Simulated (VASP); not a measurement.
Input of a VASP 6.6.1 run:

The input INCAR:

```
ALGO = Normal
EDIFF = 1E-7
ENCUT = 520
GGA = PS
ISIF = 2
ISMEAR = 0
IVDW = 12
LASPH = T
LCHARG = F
LREAL = F
LWAVE = F
NBANDS = 19
NELM = 60
PREC = Accurate
SIGMA = 0.05
```

KPOINTS

```
k-points
0
Gamma
  9 9 9
```

POSCAR

```
NaHF2
1.0
    1.6339000000      0.9433326048      4.8981333333
   -1.6339000000      0.9433326048      4.8981333333
    0.0000000000     -1.8866652097      4.8981333333
Na H F
1 1 2
Direct
    0.0000000000      0.0000000000      0.0000000000
    0.5000000000      0.5000000000      0.5000000000
    0.4168825606      0.4168825606      0.4168825606
    0.5831174394      0.5831174394      0.5831174394
```

Potentials or basis: VASP PAW PBE potentials, release 64 (Na_pv, H, F).

The run is started by

```sh
$ cat potpaw_PBE.64/Na_pv/POTCAR potpaw_PBE.64/H/POTCAR potpaw_PBE.64/F/POTCAR > POTCAR
$ mpirun -np 1 vasp_std > vasp.out
```

Problem. What does it give for the pressure?

Solution. -3.8 GPa.

Problem. Predict the largest force.

Solution. 1.632 eV/Å.

Problem. Estimate the band gap on the k mesh.

Solution. 6.81 eV (least direct gap 7.00 eV).

Problem. What does it give for the dispersion energy per atom?

Solution. -0.074 eV.

Stress tensor (GPa, compression positive):
```
  2.08   0.00   0.00
  0.00   2.08   0.00
  0.00   0.00 -15.46
```

Caveat: the stress differs along the axes, from -15 to 2 GPa; the PAW data sets were made with another functional, which shifts forces and pressure a little. A hybrid or GW would open this gap; PBEsol tends to underestimate it.

Time and hardware: the PBEsol+D3(BJ) single point behind this (4 atoms in its input) took 1.7 min of wall time on one MPI rank of Intel Xeon Platinum 8259CL (Skylake/Cascade Lake). The host was shared, so the time is rough.
